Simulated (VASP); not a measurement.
Write the native input for VASP 6.6.1 that does the following.

| Quantity | Value |
| --- | --- |
| Task | electric field gradients |
| Functional | LDA |
| Potentials or basis | VASP PAW LDA potentials, release 64 (In_d) |
| Cutoff | 400 eV |
| k mesh | 14 × 14 × 14 |
| Occupations | fermi-dirac, width 0.05 eV |
| Spin | no spin polarisation |
| Dipole correction | no |
| Further INCAR settings | ALGO = Normal; EDIFF = 1e-08; NBANDS = 12 |

The structure of In lies in POSCAR:

```
In
1.0
   -1.6261500000      1.6261500000      2.4492105000
    1.6261500000     -1.6261500000      2.4492105000
    1.6261500000      1.6261500000     -2.4492105000
In
1
Direct
    0.0000000000      0.0000000000      0.0000000000
```

This cell differs from its parent crystal: zz strain of -1 %.

One way to write it, as run:

INCAR

```
PREC = Accurate ; ENCUT = 400
EDIFF = 1E-8 ; ISMEAR = -1
SIGMA = 0.05 ; LREAL = F
LASPH = T ; NELM = 120
ALGO = Normal ; ISIF = 2
LWAVE = F ; LCHARG = F
GGA = CA ; LEFG = T
NBANDS = 12 ; GGA_COMPAT = F
```

KPOINTS

```
Automatic mesh
0
Gamma
  14 14 14
```

Potentials or basis: VASP PAW LDA potentials, release 64 (In_d).

Launch:

```bash
$ cat potpaw_LDA.64/In_d/POTCAR > POTCAR
$ mpirun -np 1 vasp_std > vasp.out
```

It gave:

| Property | Result |
| --- | --- |
| Pressure | -2.3 GPa |
| Band gap on the k mesh | zero (an odd number of electrons rules out a gap without spin polarisation) |
| Largest electric field gradient by atom | In +17.7 V/Å² |

Caveat: the cell differs from its parent crystal (zz strain of -1 %); without QUAD_EFG the Cq values of the log hold for a quadrupole moment of 1 mb, not for the nuclei; spin-orbit coupling is left out, which moves the levels of the heavy elements.

Run time: 27 s on 1 thread of Intel(R) Xeon(R) Processor (Emerald Rapids) (shared host), peak memory 0.17 GiB.
